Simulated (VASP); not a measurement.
# WS2 (Tungstenite) (P6_3/mmc) in VASP: further runs

WS2 (Tungstenite) is run at these levels: RPBE; tasks: single point, relaxation of cell and atoms.

All numbers are computed with VASP 6.6.1; they aren't measurements. Logs are shortened: lines on timing, memory, paths and dates and some standing lists are left out, and cuts for length are marked.

## 1. The cell of the first run

Symmetry: P6_3/mmc, No. 194, hexagonal system. The conventional cell has a = 3.180 Å, b = 3.180 Å, c = 12.500 Å, α = 90.00°, β = 90.00°, γ = 120.00°. Within 3.2 Å of W (site symmetry -6m2) lie 6 S at 2.41 Å and 6 W at 3.18 Å. S (site symmetry 3m) has 3 W at 2.41 Å and 7 S at 3.12 to 3.18 Å within 3.2 Å.

## 2. Single point, RPBE

Contents of INCAR:

```
PREC     = Accurate       # precision mode
ENCUT    = 520            # plane-wave cutoff, eV
EDIFF    = 1E-7           # SCF threshold, eV
ISMEAR   = -1             # smearing method
SIGMA    = 0.05           # smearing width, eV
LREAL    = False          # projectors in reciprocal space
LASPH    = True           # aspherical terms in the spheres
NELM     = 60             # most SCF steps
ALGO     = Normal         # electronic algorithm
ISIF     = 2              # what is computed and relaxed
LWAVE    = False          # write WAVECAR
LCHARG   = False          # write CHGCAR
GGA      = RP             # functional
NBANDS   = 35             # bands
```

Contents of KPOINTS:

```
Automatic mesh
0
Gamma
  10 10 3
```

Contents of POSCAR:

```
WS2
1.0
    3.1800000000      0.0000000000      0.0000000000
   -1.5900000000      2.7539607840      0.0000000000
    0.0000000000      0.0000000000     12.5000000000
W S
2 4
Direct
    0.6666666667      0.3333333333      0.7500000000
    0.3333333333      0.6666666667      0.2500000000
    0.6666666667      0.3333333333      0.3750000000
    0.3333333333      0.6666666667      0.8750000000
    0.6666666667      0.3333333333      0.1250000000
    0.3333333333      0.6666666667      0.6250000000
```

Potentials or basis: VASP PAW PBE potentials, release 64 (W_sv, S).

The run is started by

```console
cat potpaw_PBE.64/W_sv/POTCAR potpaw_PBE.64/S/POTCAR > POTCAR
mpirun -np 1 vasp_std > vasp.out
```

OUTCAR:

```text
PREC = Accurate
   ENCUT = 520
   EDIFF = 1E-7
   ISMEAR = -1
   LREAL = False
   LASPH = True
   NELM = 60
   ISIF = 2
   GGA = RP

 ion  position               nearest neighbor table
   1  0.667  0.333  0.750-   4 2.41   6 2.41   4 2.41   6 2.41   4 2.41   6 2.41
   2  0.333  0.667  0.250-   3 2.41   5 2.41   3 2.41   5 2.41   3 2.41   5 2.41
   3  0.667  0.333  0.375-   2 2.41   2 2.41   2 2.41
   4  0.333  0.667  0.875-   1 2.41   1 2.41   1 2.41
   5  0.667  0.333  0.125-   2 2.41   2 2.41   2 2.41
   6  0.333  0.667  0.625-   1 2.41   1 2.41   1 2.41

  LATTYP: Found a hexagonal cell.
 ALAT       =     3.1800000000
 C/A-ratio  =     3.9308176101

  Lattice vectors:

 A1 = (   3.1800000000,   0.0000000000,   0.0000000000)
 A2 = (  -1.5900000000,   2.7539607840,   0.0000000000)
 A3 = (   0.0000000000,   0.0000000000,  12.5000000000)

Analysis of symmetry for initial positions (statically):
=====================================================================
 Subroutine PRICEL returns:
 Original cell was already a primitive cell.

 Routine SETGRP: Setting up the symmetry group for a
 hexagonal supercell.

 Subroutine GETGRP returns: Found 24 space group operations
 (whereof 12 operations were pure point group operations)
 out of a pool of 24 trial point group operations.

The static configuration has the point symmetry D_3d.
 The point group associated with its full space group is D_6h.

Analysis of symmetry for dynamics (positions and initial velocities):
=====================================================================
 Subroutine PRICEL returns:
 Original cell was already a primitive cell.

 Routine SETGRP: Setting up the symmetry group for a
 hexagonal supercell.

 Subroutine GETGRP returns: Found 24 space group operations
 (whereof 12 operations were pure point group operations)
 out of a pool of 24 trial point group operations.

The dynamic configuration has the point symmetry D_3d.
 The point group associated with its full space group is D_6h.

 Subroutine INISYM returns: Found 24 space group operations
 (whereof 12 operations are pure point group operations),
 and found     1 'primitive' translations

----------------------------------------------------------------------------------------

                                     Primitive cell

  volume of cell :     109.4699

  direct lattice vectors                    reciprocal lattice vectors
     3.180000000  0.000000000  0.000000000     0.314465409  0.181556688  0.000000000
    -1.590000000  2.753960784  0.000000000     0.000000000  0.363113377  0.000000000
     0.000000000  0.000000000 12.500000000     0.000000000  0.000000000  0.080000000

  length of vectors
     3.180000000  3.180000000 12.500000000     0.363113377  0.363113377  0.080000000

  position of ions in fractional coordinates (direct lattice)
     0.666666667  0.333333333  0.750000000
     0.333333333  0.666666667  0.250000000
     0.666666667  0.333333333  0.375000000
     0.333333333  0.666666667  0.875000000
     0.666666667  0.333333333  0.125000000
     0.333333333  0.666666667  0.625000000

  ion indices of the primitive-cell ions
   primitive index   ion index
                 1           1
                 2           2
                 3           3
                 4           4
                 5           5
                 6           6

----------------------------------------------------------------------------------------

 KPOINTS: Automatic mesh

Automatic generation of k-mesh.
 Grid dimensions read from file:
 generate k-points for:   10   10    3

 Generating k-lattice:

  Cartesian coordinates                     Fractional coordinates (reciprocal lattice)
     0.031446541  0.018155669  0.000000000     0.100000000  0.000000000  0.000000000
     0.000000000  0.036311338  0.000000000     0.000000000  0.100000000  0.000000000
     0.000000000  0.000000000  0.026666667     0.000000000  0.000000000  0.333333333

  Length of vectors
     0.036311338  0.036311338  0.026666667

  Shift w.r.t. Gamma in fractional coordinates (k-lattice)
     0.000000000  0.000000000  0.000000000

 Subroutine IBZKPT returns following result:
 ===========================================

 Found     28 irreducible k-points:

 Following reciprocal coordinates:
            Coordinates               Weight
  0.000000  0.000000  0.000000      1.000000
  0.100000  0.000000  0.000000      6.000000
  0.200000  0.000000  0.000000      6.000000
  0.300000 -0.000000  0.000000      6.000000
  0.400000  0.000000  0.000000      6.000000
  0.500000  0.000000  0.000000      3.000000
[... 16 lines left out ...]
  0.300000  0.100000  0.333333     24.000000
  0.400000  0.100000  0.333333     24.000000
 [... further k-points ...]
   k-points           NKPTS =     28   k-points in BZ     NKDIM =     28   number of bands    NBANDS=     35
   number of dos      NEDOS =    301   number of ions     NIONS =      6
   total plane-waves  NPLWV =  55296
   dimension x,y,z NGX =    24 NGY =   24 NGZ =   96
   dimension x,y,z NGXF=    48 NGYF=   48 NGZF=  192
   ions per type =               2   4
   NGX,Y,Z   is equivalent  to a cutoff of  12.55, 12.55, 12.77 a.u.
   NGXF,Y,Z  is equivalent  to a cutoff of  25.09, 25.09, 25.54 a.u.
 SYSTEM =  unknown system
   PREC   = accura    normal or accurate (medium, high low for compatibility)
   ISTART =      0    job   : 0-new  1-cont  2-samecut
   ICHARG =      2    charge: 1-file 2-atom 10-const
   ISPIN  =      1    spin polarized calculation?
   LNONCOLLINEAR =      F non collinear calculations
   LSORBIT =      F    spin-orbit coupling
   LASPH  =      T    aspherical Exc in radial PAW
   ENCUT  =  520.0 eV  38.22 Ry    6.18 a.u.   5.91  5.91 23.24*2*pi/ulx,y,z
   NELM   =     60;   NELMIN=  2; NELMDL= -5     # of ELM steps
   EDIFF  = 0.1E-06   stopping-criterion for ELM
   LREAL  =      F    real-space projection
   EDIFFG = 0.1E-05   stopping-criterion for IOM
   NSW    =      0    number of steps for IOM
   IBRION =     -1    ionic relax: 0-MD 1-quasi-New 2-CG
   NFREE  =      0    steps in history (QN), initial steepest desc. (CG)
   ISIF   =      2    stress and relaxation
   ISYM   =      2    0-nonsym 1-usesym 2-fastsym
   POTIM  = 0.5000    time-step for ionic-motion
   TEBEG  =    0.0;   TEEND  =   0.0 temperature during run
   PSTRESS=    0.0 pullay stress
   NELECT =      52.0000    total number of electrons
   NUPDOWN=      -1.0000    fix difference up-down
   EMIN   =  10.00;   EMAX   =-10.00  energy-range for DOS
   EFERMI =   0.00;   METHOD = LEGACY
   ISMEAR =    -1;   SIGMA  =   0.05  broadening in eV -4-tet -1-fermi 0-gaus
   EFERMI_NEDOS =   21; number of points for ismear=-14 and -15
   IALGO  =     38    algorithm
   IMIX   =      4    mixing-type and parameters
     AMIX     =   0.40;   BMIX     =  1.00
     AMIX_MAG =   1.60;   BMIX_MAG =  1.00
  volume/ion in A,a.u.               =      18.24       123.12
  Fermi-wavevector in a.u.,A,eV,Ry     =   1.277353  2.413847 22.199688  1.631631
  Thomas-Fermi vector in A             =   2.409958
   LORBIT       =      0    0 simple, 1 ext, 2 COOP (PROOUT), +10 PAW based schemes
   GGA     = RP    functional components
   LHFCALC =     F    Hartree Fock is set to
   AEXX    =    0.0000 exact exchange contribution
   IVDW    =     0    specifies the selected vdW correction
   LEPSILON=     F    determine dielectric tensor
   LRPA    =     F    only Hartree local field effects (RPA)
 non-spin polarized calculation
  energy-cutoff  :      520.00
  volume of cell :      109.47
 maximum number of plane-waves:      2976
 NGX is ok and might be reduce to    24
   NGX = 11   NGY = 11   NGZ = 47

 number of electron      52.0000006 magnetization

 Free energy of the ion-electron system (eV)
  ---------------------------------------------------
  ext. energy  EPLUGINS =         0.00000000
  ---------------------------------------------------
  free energy    TOTEN  =       -44.73928211 eV

  energy without entropy =      -44.73928187  energy(sigma->0) =      -44.73928199

 E-fermi :   7.7420     XC(G=0): -10.6186

 val. band max:        7.2077620829   @ k =   0.0000   0.0000   0.0000
 cond. band min:       8.3962308760   @ k =   0.2000   0.2000   0.0000
 fundamental gap:      1.1884687931
 Fermi energy:         7.7419876063

 k-point     1 :       0.0000    0.0000    0.0000
  band No.  band energies     occupation
      1     -67.4476      2.00000
      2     -67.4475      2.00000
      3     -31.6792      2.00000
      4     -31.6792      2.00000
      5     -31.5342      2.00000
      6     -31.5342      2.00000
[... 27 lines left out ...]
     34       9.7174      0.00000
     35      11.9106      0.00000

 k-point     2 :       0.1000    0.0000    0.0000
  band No.  band energies     occupation
      1     -67.4459      2.00000
      2     -67.4459      2.00000
      3     -31.6734      2.00000
      4     -31.6733      2.00000
      5     -31.5668      2.00000
      6     -31.5668      2.00000
[... 27 lines left out ...]
     34       9.8031      0.00000
     35      12.6429      0.00000

 k-point     3 :       0.2000    0.0000    0.0000
  band No.  band energies     occupation
      1     -67.4417      2.00000
      2     -67.4417      2.00000
      3     -31.6579      2.00000
      4     -31.6579      2.00000
      5     -31.6515      2.00000
      6     -31.6514      2.00000
[... 27 lines left out ...]
     34      10.4735      0.00000
     35      13.8404      0.00000
[... 723 lines left out ...]
 k-point    23 :       0.3000    0.1000    0.3333
  band No.  band energies     occupation
      1     -67.4336      2.00000
      2     -67.4336      2.00000
      3     -31.7975      2.00000
      4     -31.7975      2.00000
      5     -31.6281      2.00000
      6     -31.6281      2.00000
[... 27 lines left out ...]
     34      11.4378      0.00000
     35      13.2563      0.00000

 k-point    24 :       0.4000    0.1000    0.3333
  band No.  band energies     occupation
      1     -67.4307      2.00000
      2     -67.4307      2.00000
      3     -31.8502      2.00000
      4     -31.8502      2.00000
      5     -31.6309      2.00000
      6     -31.6309      2.00000
[... 27 lines left out ...]
     34      11.2961      0.00000
     35      12.2239      0.00000

 [... further k-points ...]
[... 5 lines left out ...]
  --------------------------------------------------------------------------------------
  -------------------------------------------------------------------------------------
  Total        2.8688386      2.8688386      4.1835579     -0.0000000      0.0000000      0.0000000
  in kB       41.9876730     41.9876730     61.2296084     -0.0000000      0.0000000      0.0000000
  external PRESSURE =      48.4016515 kB  Pullay stress =       0.0000000 kB

 VOLUME and BASIS-vectors are now :
 -----------------------------------------------------------------------------
  energy-cutoff  :      520.00
  volume of cell :      109.47
      direct lattice vectors                 reciprocal lattice vectors
     3.180000000  0.000000000  0.000000000     0.314465409  0.181556688  0.000000000
    -1.590000000  2.753960784  0.000000000     0.000000000  0.363113377  0.000000000
     0.000000000  0.000000000 12.500000000     0.000000000  0.000000000  0.080000000

 POSITION                                       TOTAL-FORCE (eV/Angst)
 -----------------------------------------------------------------------------------
      1.59000      0.91799      9.37500         0.000000      0.000000      0.000000
     -0.00000      1.83597      3.12500        -0.000000     -0.000000      0.000000
      1.59000      0.91799      4.68750         0.000000      0.000000      0.201647
     -0.00000      1.83597     10.93750        -0.000000      0.000000      0.201647
      1.59000      0.91799      1.56250         0.000000     -0.000000     -0.201647
     -0.00000      1.83597      7.81250        -0.000000     -0.000000     -0.201647
 -----------------------------------------------------------------------------------
    total drift:                               -0.000000      0.000000     -0.000000

  FREE ENERGIE OF THE ION-ELECTRON SYSTEM (eV)
  ---------------------------------------------------
  free  energy   TOTEN  =       -44.7392821120 eV

  energy  without entropy=      -44.7392818715  energy(sigma->0) =      -44.73928199
```

Wall time 54 s (1 thread of Intel Xeon 6975P-C (Granite Rapids), shared host); peak memory 0.26 GiB.

What came out:

```yaml
Free_energy: -44.7393 eV
Pressure: 4.8 GPa
Largest_force: 0.202 eV/Å
Band_gap_on_the_k_mesh: 1.19 eV, indirect (least direct gap 2.09 eV)
```

Forces on the atoms (eV/Å):
```
W    0.000  0.000  0.000
W    0.000  0.000  0.000
S    0.000  0.000  0.202
S    0.000  0.000  0.202
S    0.000  0.000 -0.202
S    0.000  0.000 -0.202
```

Stress tensor (GPa, compression positive):
```
4.20 0.00 0.00
0.00 4.20 0.00
0.00 0.00 6.12
```

Caveat: the PAW data sets were made with another functional, which shifts forces and pressure a little; spin-orbit coupling is left out, which moves the levels of the heavy elements; this functional lacks dispersion, which binds the layers, so the pressure and a relaxed spacing across them are unreliable. A k mesh can miss the band edges.

## 3. Single point, RPBE

This run uses another cell than the first one, of 24.10 Å³/atom, 1.321 times its volume.

Contents of INCAR:

```
PREC = Accurate ; ENCUT = 520
EDIFF = 1E-7 ; ISMEAR = -1
SIGMA = 0.05 ; LREAL = False
LASPH = True ; NELM = 80
ALGO = Normal ; ISIF = 2
LWAVE = False ; LCHARG = False
GGA = RP ; NBANDS = 35
```

Contents of KPOINTS:

```
regular mesh
0
Gamma
  10 10 3
```

Contents of POSCAR:

```
WS2
1.0
    3.2107447627      0.0000000000      0.0000000000
   -1.6053723814      2.7805865296      0.0000000000
    0.0000000000      0.0000000000     16.1983570493
W S
2 4
Direct
    0.6666666667      0.3333333333      0.7500000000
    0.3333333333      0.6666666667      0.2500000000
    0.6666666667      0.3333333333      0.3470758017
    0.3333333333      0.6666666667      0.8470758017
    0.6666666667      0.3333333333      0.1529241983
    0.3333333333      0.6666666667      0.6529241983
```

Potentials or basis: VASP PAW PBE potentials, release 64 (W_sv, S).

The run is started by

```console
cat potpaw_PBE.64/W_sv/POTCAR potpaw_PBE.64/S/POTCAR > POTCAR
mpirun -np 1 vasp_std > vasp.out
```

Run time: 74 s. Hardware: 1 thread of Intel Xeon 6975P-C (Granite Rapids), shared host; peak memory 0.3 GiB.

It converged, with:

```
Free energy            : -45.0134 eV
Pressure               : -0.1 GPa
Largest force          : 0.007 eV/Å
Band gap on the k mesh : 1.83 eV, indirect (least direct gap 2.08 eV)
```

Forces in eV/Å, atoms in the order of the input:
```
W    0.000  0.000  0.000
W    0.000  0.000  0.000
S    0.000  0.000 -0.007
S    0.000  0.000 -0.007
S    0.000  0.000  0.007
S    0.000  0.000  0.007
```

Levels at points of the mesh, in eV from the valence-band top:
| k point | band 24 | band 25 | band 26 | band 27 | band 28 | band 29 |
| --- | --- | --- | --- | --- | --- | --- |
| (0.00, 0.00, 0.00) | -1.75 | -0.21 | 0.00 | 2.69 | 2.69 | 2.69 |
| (0.50, 0.00, 0.00) | -1.44 | -1.03 | -1.02 | 2.64 | 2.64 | 3.08 |

Caveat: the PAW data sets were made with another functional, which shifts forces and pressure a little; spin-orbit coupling is left out, which moves the levels of the heavy elements; this functional lacks dispersion, which binds the layers, so the pressure and a relaxed spacing across them are unreliable. A k mesh can miss the band edges.

(Continued in part 2 of 2.)
